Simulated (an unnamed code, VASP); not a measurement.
## Mg2Cd3Te5 in VASP and in the unnamed code

```
Mg Cd Te
1.0
     0.00000   -4.65548    0.00000
     4.65548    0.00000    0.00000
    -2.32774    2.32774   16.38829
Mg Cd Te
2 3 5
Direct
  0.59960 0.59960 0.19919
  0.40040 0.40040 0.80081
  0.19923 0.19923 0.39846
  0.80077 0.80077 0.60154
  0.00000 0.00000 0.00000
  0.25000 0.75000 0.50000
  0.85178 0.35178 0.70355
  0.44901 0.94901 0.89802
  0.05099 0.55099 0.10198
  0.64822 0.14822 0.29645
```

Alike in both runs: task single point; functional PBE; k mesh 4 × 4 × 4; occupations gaussian, width 0.1 eV; no spin polarisation.

|  | VASP | unnamed code |
| --- | --- | --- |
| version | VASP 6.6.1 | unnamed code |
| potentials or method | VASP PAW PBE potentials, release 64 (Mg, Cd, Te) | scalar-relativistic, plane waves, PAW |
| plane-wave cutoff (eV) | 520 | 420 |
| valence electrons in the cell | 70 | 160 |

```csv
,VASP,unnamed code,unnamed code less VASP
gap on the k mesh at the Fermi level (eV),1.19,1.20,+0.004
least direct gap on the mesh (eV),1.19,1.20,+0.004
pressure (GPa),0.1,0.0,-0.06
"traceless stress, the component that is largest in VASP (GPa)",-0.12,-0.12,0.000
rms of the force components (eV/Å),0.010,0.004,-0.0062
```

Atom by atom the forces differ by 0.006 eV/Å (rms over components). VASP's potentials hold 70 valence electrons a cell and the unnamed code's 160, so a difference there can come from the potentials and not from the codes.

Neither program's run includes spin-orbit coupling.

Run times:

|  | VASP | unnamed code |
| --- | --- | --- |
| wall time | not given | 9.8 s |
| run on | 1 core | 4 threads |
| processor | Intel Xeon Platinum 8488C (Sapphire Rapids) | Arm Neoverse V1 |
| launch command | `mpirun -np 1 vasp_std > vasp.out` | `dft run input.yaml --threads 4 --pin off --max-ram 8192MiB --backend cpu --events-out ev --progress --plain --runs-dir out` |

Each run was timed once on a host shared with other jobs, which can slow it. A time includes anything else that the run computed. The unnamed code was a development build.
